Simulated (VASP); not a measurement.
Set up this calculation in VASP 6.6.1, as the native input.

| Item | Value |
| --- | --- |
| Task | single point |
| Functional | PBE |
| Dispersion | D3(BJ) |
| Potentials or basis | VASP PAW PBE potentials, release 64 (W_sv, Se) |
| Cutoff | 400 eV |
| k mesh | 9 × 9 × 1 |
| Occupations | gaussian, width 0.05 eV |
| Spin | no spin polarisation |
| Dipole correction | yes |
| Further INCAR settings | ALGO = Normal; EDIFF = 1e-06; NBANDS = 35; NELMDL = -8 |

The structure of WSe2 lies in POSCAR:

```
WSe2
1.0
    3.2857533156      0.0000000000      0.0000000000
   -1.6428766578      2.8455458419      0.0000000000
    0.0000000000      0.0000000000     24.2374187520
W Se
2 4
Direct
    0.0000000000      0.0000000000      0.2551573149
    1.3333333333      0.6666666667      0.5430885276
    0.3333333333      0.6666666667      0.3246512946
    0.3333333333      0.6666666667      0.1856633351
    1.0000000000      0.0000000000      0.6125825074
    1.0000000000      0.0000000000      0.4735945479
```

This cell differs from its parent crystal: layers slid over each other.

The input as run:

INCAR

```
PREC = Accurate
ENCUT = 400
EDIFF = 1E-6
ISMEAR = 0
SIGMA = 0.05
LREAL = F
LASPH = T
NELM = 120
ALGO = Normal
ISIF = 2
LWAVE = F
LCHARG = T
LDIPOL = T
IDIPOL = 3
DIPOL = 0.5 0.5 0.399
GGA = PE
IVDW = 12
LELF = T
LVHAR = T
LVACPOTAV = T
NBANDS = 35
GGA_COMPAT = F
NELMDL = -8
```

KPOINTS

```
regular mesh
0
Gamma
  9 9 1
```

Potentials or basis: VASP PAW PBE potentials, release 64 (W_sv, Se).

The run is started by

```console
$ cat potpaw_PBE.64/W_sv/POTCAR potpaw_PBE.64/Se/POTCAR > POTCAR
$ mpirun -np 1 vasp_std > vasp.out
```

Results of the run:

* Largest force: 0.149 eV/Å
* Band gap on the k mesh: 1.54 eV (least direct gap 1.64 eV)
* Dispersion energy per atom: -0.384 eV

Caveat: the cell differs from its parent crystal (layers slid over each other); spin-orbit coupling is left out, which moves the levels of the heavy elements.

Run time: 2.2 min on 1 thread of AMD EPYC (Zen 3) (shared host), peak memory 0.27 GiB.
